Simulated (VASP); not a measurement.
# FeCl (P1) in VASP: a series of runs

FeCl is run at these levels: PBE; tasks: single point.

Program: VASP 6.6.1. These are calculated values, not measurements. Logs are shortened: lines on timing, memory, paths and dates and some standing lists are left out, and cuts for length are marked.

### Step 1. The cell of the first run

The typed cell holds 4 atoms: a = 3.321 Å, b = 3.309 Å, c = 4.695 Å, α = 90.00°, β = 90.00°, γ = 90.00°.

### Step 2. Single point, PBE, collinear spin, antiferromagnetic start

File INCAR:

```
PREC = Accurate
ENCUT = 600
EDIFF = 1E-6
ISMEAR = -1
SIGMA = 0.1
LREAL = F
LASPH = T
NELM = 200
ALGO = Normal
ISIF = 2
LWAVE = F
LCHARG = F
ISPIN = 2
MAGMOM = 4 -4 0 0
LORBIT = 11
LMAXMIX = 4
GGA = PE
NBANDS = 27
GGA_COMPAT = F
```

File KPOINTS:

```
regular mesh
0
Gamma
  1 1 1
```

File POSCAR:

```
FeCl
1.0
    3.3207490000      0.0000000000      0.0000000000
    0.0000000000      3.3093480000      0.0000000000
    0.0000000000      0.0000000000      4.6953600000
Fe Cl
2 2
Direct
    0.0020984000      0.0004355200      0.0012762900
    0.4974693700      0.4964020300      0.4976650700
    0.4987589300      0.5032110000      0.0030727800
   -0.0008288100      0.0012548600      0.5029625400
```

Potentials or basis: VASP PAW PBE potentials, release 64 (Fe, Cl).

Started as:

```sh
$ cat potpaw_PBE.64/Fe/POTCAR potpaw_PBE.64/Cl/POTCAR > POTCAR
$ mpirun -np 1 vasp_gam > vasp.out
```

OUTCAR:

```text
PREC = Accurate
   ENCUT = 600
   EDIFF = 1E-6
   ISMEAR = -1
   LREAL = F
   LASPH = T
   NELM = 200
   ISIF = 2
   ISPIN = 2
   LORBIT = 11
   GGA = PE

 ion  position               nearest neighbor table
   1  0.002  0.000  0.001-   3 2.33   4 2.34   3 2.34   3 2.35   4 2.36   3 2.36
   2  0.497  0.496  0.498-   3 2.32   4 2.33   4 2.34   4 2.35   4 2.36   3 2.37
   3  0.499  0.503  0.003-   2 2.32   1 2.33   1 2.34   1 2.35   1 2.36   2 2.37
   4  0.999  0.001  0.503-   2 2.33   2 2.34   1 2.34   2 2.35   1 2.36   2 2.36

  LATTYP: Found a simple orthorhombic cell.
 ALAT       =     3.3093480000
 B/A-ratio  =     1.0034450895
 C/A-ratio  =     1.4188172413

  Lattice vectors:

 A1 = (   0.0000000000,  -3.3093480000,   0.0000000000)
 A2 = (   3.3207490000,   0.0000000000,   0.0000000000)
 A3 = (   0.0000000000,   0.0000000000,   4.6953600000)

Analysis of symmetry for initial positions (statically):
=====================================================================
 Subroutine PRICEL returns:
 Original cell was already a primitive cell.

 Routine SETGRP: Setting up the symmetry group for a
 simple orthorhombic supercell.

 Subroutine GETGRP returns: Found  1 space group operations
 (whereof  1 operations were pure point group operations)
 out of a pool of  8 trial point group operations.

The static configuration has the point symmetry C_1 .

Analysis of symmetry for dynamics (positions and initial velocities):
=====================================================================
 Subroutine PRICEL returns:
 Original cell was already a primitive cell.

 Routine SETGRP: Setting up the symmetry group for a
 simple orthorhombic supercell.

 Subroutine GETGRP returns: Found  1 space group operations
 (whereof  1 operations were pure point group operations)
 out of a pool of  8 trial point group operations.

The dynamic configuration has the point symmetry C_1 .

Analysis of structural, dynamic, and magnetic symmetry:
=====================================================================
 Subroutine PRICEL returns:
 Original cell was already a primitive cell.

 Routine SETGRP: Setting up the symmetry group for a
 simple orthorhombic supercell.

 Subroutine GETGRP returns: Found  1 space group operations
 (whereof  1 operations were pure point group operations)
 out of a pool of  8 trial point group operations.

The overall configuration has the point symmetry C_1 .

 Subroutine INISYM returns: Found  1 space group operations
 (whereof  1 operations are pure point group operations),
 and found     1 'primitive' translations

----------------------------------------------------------------------------------------

                                     Primitive cell

  volume of cell :      51.5997

  direct lattice vectors                    reciprocal lattice vectors
     3.320749000  0.000000000  0.000000000     0.301136882  0.000000000  0.000000000
     0.000000000  3.309348000  0.000000000     0.000000000  0.302174326  0.000000000
     0.000000000  0.000000000  4.695360000     0.000000000  0.000000000  0.212976215

  length of vectors
     3.320749000  3.309348000  4.695360000     0.301136882  0.302174326  0.212976215

  position of ions in fractional coordinates (direct lattice)
     0.002098400  0.000435520  0.001276290
     0.497469370  0.496402030  0.497665070
     0.498758930  0.503211000  0.003072780
     0.999171190  0.001254860  0.502962540

  ion indices of the primitive-cell ions
   primitive index   ion index
                 1           1
                 2           2
                 3           3
                 4           4

----------------------------------------------------------------------------------------

 KPOINTS: regular mesh

Automatic generation of k-mesh.
 Grid dimensions read from file:
 generate k-points for:    1    1    1

 Generating k-lattice:

  Cartesian coordinates                     Fractional coordinates (reciprocal lattice)
     0.301136882  0.000000000  0.000000000     1.000000000  0.000000000  0.000000000
     0.000000000  0.302174326  0.000000000     0.000000000  1.000000000  0.000000000
     0.000000000  0.000000000  0.212976215     0.000000000  0.000000000  1.000000000

  Length of vectors
     0.301136882  0.302174326  0.212976215

  Shift w.r.t. Gamma in fractional coordinates (k-lattice)
     0.000000000  0.000000000  0.000000000

 Subroutine IBZKPT returns following result:
 ===========================================

 Found      1 irreducible k-points:

 Following reciprocal coordinates:
            Coordinates               Weight
  0.000000  0.000000  0.000000      1.000000
   k-points           NKPTS =      1   k-points in BZ     NKDIM =      1   number of bands    NBANDS=     27
   number of dos      NEDOS =    301   number of ions     NIONS =      4
   total plane-waves  NPLWV =  31360
   dimension x,y,z NGX =    28 NGY =   28 NGZ =   40
   dimension x,y,z NGXF=    56 NGYF=   56 NGZF=   80
   ions per type =               2   2
   NGX,Y,Z   is equivalent  to a cutoff of  14.02, 14.07, 14.16 a.u.
   NGXF,Y,Z  is equivalent  to a cutoff of  28.04, 28.13, 28.33 a.u.
 SYSTEM =  unknown system
   PREC   = accura    normal or accurate (medium, high low for compatibility)
   ISTART =      0    job   : 0-new  1-cont  2-samecut
   ICHARG =      2    charge: 1-file 2-atom 10-const
   ISPIN  =      2    spin polarized calculation?
   LNONCOLLINEAR =      F non collinear calculations
   LSORBIT =      F    spin-orbit coupling
   LASPH  =      T    aspherical Exc in radial PAW
   ENCUT  =  600.0 eV  44.10 Ry    6.64 a.u.   6.63  6.61  9.38*2*pi/ulx,y,z
   NELM   =    200;   NELMIN=  2; NELMDL= -5     # of ELM steps
   EDIFF  = 0.1E-05   stopping-criterion for ELM
   LREAL  =      F    real-space projection
   EDIFFG = 0.1E-04   stopping-criterion for IOM
   NSW    =      0    number of steps for IOM
   IBRION =     -1    ionic relax: 0-MD 1-quasi-New 2-CG
   NFREE  =      0    steps in history (QN), initial steepest desc. (CG)
   ISIF   =      2    stress and relaxation
   ISYM   =      2    0-nonsym 1-usesym 2-fastsym
   POTIM  = 0.5000    time-step for ionic-motion
   TEBEG  =    0.0;   TEEND  =   0.0 temperature during run
   PSTRESS=    0.0 pullay stress
   NELECT =      30.0000    total number of electrons
   NUPDOWN=      -1.0000    fix difference up-down
   EMIN   =  10.00;   EMAX   =-10.00  energy-range for DOS
   EFERMI =   0.00;   METHOD = LEGACY
   ISMEAR =    -1;   SIGMA  =   0.10  broadening in eV -4-tet -1-fermi 0-gaus
   EFERMI_NEDOS =   21; number of points for ismear=-14 and -15
   IALGO  =     38    algorithm
   IMIX   =      4    mixing-type and parameters
     AMIX     =   0.40;   BMIX     =  1.00
     AMIX_MAG =   1.60;   BMIX_MAG =  1.00
  volume/ion in A,a.u.               =      12.90        87.05
  Fermi-wavevector in a.u.,A,eV,Ry     =   1.366363  2.582052 25.401371  1.866948
  Thomas-Fermi vector in A             =   2.492510
   LORBIT       =     11    0 simple, 1 ext, 2 COOP (PROOUT), +10 PAW based schemes
   GGA     = PE    functional components
   LHFCALC =     F    Hartree Fock is set to
   AEXX    =    0.0000 exact exchange contribution
   IVDW    =     0    specifies the selected vdW correction
   LEPSILON=     F    determine dielectric tensor
   LRPA    =     F    only Hartree local field effects (RPA)
 spin polarized calculation
  energy-cutoff  :      600.00
  volume of cell :       51.60
 maximum number of plane-waves:       858
 NGX is ok and might be reduce to    28
   NGX = 13   NGY = 13   NGZ = 19

 number of electron      30.0000008 magnetization       0.0022316

 number of electron      30.0000008 magnetization      -0.0021510

 Free energy of the ion-electron system (eV)
  ---------------------------------------------------
  ext. energy  EPLUGINS =         0.00000000
  ---------------------------------------------------
  free energy    TOTEN  =       -14.97722660 eV

  energy without entropy =      -14.84999202  energy(sigma->0) =      -14.91360931

 E-fermi :   7.3793     XC(G=0): -11.9236

 val. band max:        7.1466659266   @ k =   0.0000   0.0000   0.0000
 cond. band min:       7.6327876474   @ k =   0.0000   0.0000   0.0000
 fundamental gap:      0.4861217207
 Fermi energy:         7.3793132109

 spin component 1

 k-point     1 :       0.0000    0.0000    0.0000
  band No.  band energies     occupation
      1     -10.2221      1.00000
      2      -8.4946      1.00000
      3       0.0914      1.00000
      4       3.0850      1.00000
      5       3.1491      1.00000
      6       4.3526      1.00000
[... 19 lines left out ...]
     26      20.6156      0.00000
     27      22.3484      0.00000
 Fermi energy:         7.3793132109

 spin component 2

 k-point     1 :       0.0000    0.0000    0.0000
  band No.  band energies     occupation
      1     -10.2229      1.00000
      2      -8.4954      1.00000
      3       0.0906      1.00000
      4       3.0839      1.00000
      5       3.1483      1.00000
      6       4.3398      1.00000
[... 19 lines left out ...]
     26      20.6146      0.00000
     27      22.3478      0.00000

------------------------ aborting loop because EDIFF is reached ----------------------------------------

  FORCE on cell =-STRESS in cart. coord.  units (eV):
  Direction    XX          YY          ZZ          XY          YZ          ZX
  --------------------------------------------------------------------------------------
  -------------------------------------------------------------------------------------
  Total       10.4470294     10.3610597      7.5083845      0.0065245     -0.0011743      0.0081008
  in kB      324.3814528    321.7120835    233.1361931      0.2025872     -0.0364610      0.2515318
  external PRESSURE =     293.0765765 kB  Pullay stress =       0.0000000 kB

 VOLUME and BASIS-vectors are now :
 -----------------------------------------------------------------------------
  energy-cutoff  :      600.00
  volume of cell :       51.60
      direct lattice vectors                 reciprocal lattice vectors
     3.320749000  0.000000000  0.000000000     0.301136882  0.000000000  0.000000000
     0.000000000  3.309348000  0.000000000     0.000000000  0.302174326  0.000000000
     0.000000000  0.000000000  4.695360000     0.000000000  0.000000000  0.212976215

 POSITION                                       TOTAL-FORCE (eV/Angst)
 -----------------------------------------------------------------------------------
      0.00697      0.00144      0.00599        -0.077313      0.167423      0.276999
      1.65197      1.64277      2.33672         0.045537      0.167132      0.170773
      1.65625      1.66530      0.01443         0.047821     -0.156578     -0.176521
      3.31800      0.00415      2.36159        -0.016044     -0.177977     -0.271251
 -----------------------------------------------------------------------------------
    total drift:                                0.000078     -0.000051     -0.000247

  FREE ENERGIE OF THE ION-ELECTRON SYSTEM (eV)
  ---------------------------------------------------
  free  energy   TOTEN  =       -14.9772265997 eV

  energy  without entropy=      -14.8499920165  energy(sigma->0) =      -14.91360931

 total charge

# of ion       s       p       d       tot
------------------------------------------
    1        0.119   0.508   6.244   6.871
    2        0.119   0.508   6.244   6.871
    3        1.452   3.929   0.000   5.381
    4        1.452   3.929   0.000   5.381
--------------------------------------------------
tot          3.143   8.874  12.488  24.504

 magnetization (x)

# of ion       s       p       d       tot
------------------------------------------
    1        0.005   0.027   2.569   2.602
    2       -0.005  -0.027  -2.570  -2.602
    3       -0.004  -0.007   0.000  -0.011
    4        0.004   0.006   0.000   0.010
--------------------------------------------------
tot          0.000  -0.002  -0.000  -0.002
```

Wall time 78 s (1 thread of AMD EPYC 7R13, shared host); peak memory 0.16 GiB.

What came out:

```
Free energy                                           : -14.9772 eV
Pressure                                              : 29.3 GPa
Largest force                                         : 0.333 eV/Å
Band gap on the k mesh                                : 0.49 eV
Net moment                                            : 0.00 μB per cell
Site moments                                          : Fe +2.60, -2.60; Cl -0.01, +0.01 μB
Valence electrons inside the program's atomic spheres : Fe 6.87; Cl 5.38
```

Forces on the atoms (eV/Å):
```
Fe  -0.077  0.167  0.277
Fe   0.046  0.167  0.171
Cl   0.048 -0.157 -0.177
Cl  -0.016 -0.178 -0.271
```

Levels at points of the mesh, in eV from the valence-band top:
Spin up:
```tsv
k point	band 11	band 12	band 13	band 14	band 15	band 16	band 17	band 18	band 19	band 20
(0.00, 0.00, 0.00)	-2.23	-2.19	-1.59	-1.16	0.00	0.49	0.65	1.27	3.00	3.92
```
Spin down:
```tsv
k point	band 12	band 13	band 14	band 15	band 16	band 17	band 18	band 19
(0.00, 0.00, 0.00)	-2.18	-1.59	-1.16	0.00	0.49	0.65	1.27	3.00
```

Caveat: the k points lie up to 1.90 Å⁻¹ apart.

### Step 3. Single point, PBE, collinear spin, antiferromagnetic start

File INCAR:

```
SYSTEM = FeCl
PREC = Accurate
ENCUT = 600
EDIFF = 1E-6
ISMEAR = -1
SIGMA = 0.1
LREAL = .FALSE.
LASPH = .TRUE.
NELM = 200
ALGO = Normal
ISIF = 2
LWAVE = .FALSE.
LCHARG = .FALSE.
ISPIN = 2
MAGMOM = 2 -2 0 0
LORBIT = 11
LMAXMIX = 4
GGA = PE
NBANDS = 27
GGA_COMPAT = .FALSE.
```

File KPOINTS:

```
Automatic mesh
0
G
  1 1 1
  0 0 0
```

POSCAR is that of step 2.

Potentials or basis: VASP PAW PBE potentials, release 64 (Fe, Cl).

Started as:

```sh
$ cat potpaw_PBE.64/Fe/POTCAR potpaw_PBE.64/Cl/POTCAR > POTCAR
$ mpirun -np 1 vasp_gam > vasp.out
```

It took 69 s on 1 thread of AMD EPYC 7R13, shared host; peak memory 0.16 GiB.

The run converged. Its results:

| Property | Result |
| --- | --- |
| Free energy | -14.9772 eV |
| Pressure | 29.3 GPa |
| Largest force | 0.333 eV/Å |
| Band gap on the k mesh | 0.49 eV |
| Net moment | 0.00 μB per cell |
| Site moments | Fe +2.60, -2.60; Cl -0.01, +0.01 μB |
| Valence electrons inside the program's atomic spheres | Fe 6.87; Cl 5.38 |

Forces on the atoms (eV/Å):
```
Fe  -0.077  0.167  0.277
Fe   0.046  0.167  0.171
Cl   0.048 -0.157 -0.177
Cl  -0.016 -0.178 -0.271
```

Stress tensor (GPa, compression positive):
```
32.44  0.02  0.02
 0.02 32.17  0.00
 0.02  0.00 23.32
```

Levels at points of the mesh, in eV from the valence-band top:
Spin up:
```csv
k point,band 13,band 14,band 15,band 16,band 17,band 18
"(0.00, 0.00, 0.00)",-1.59,-1.16,0.00,0.49,0.65,1.26
```
Spin down:
| k point | band 13 | band 14 | band 15 | band 16 | band 17 | band 18 |
| --- | --- | --- | --- | --- | --- | --- |
| (0.00, 0.00, 0.00) | -1.59 | -1.16 | 0.00 | 0.49 | 0.65 | 1.27 |

Caveat: the k points lie up to 1.90 Å⁻¹ apart. A k mesh can miss the band edges.

(Part 1 of 2 ends here.)
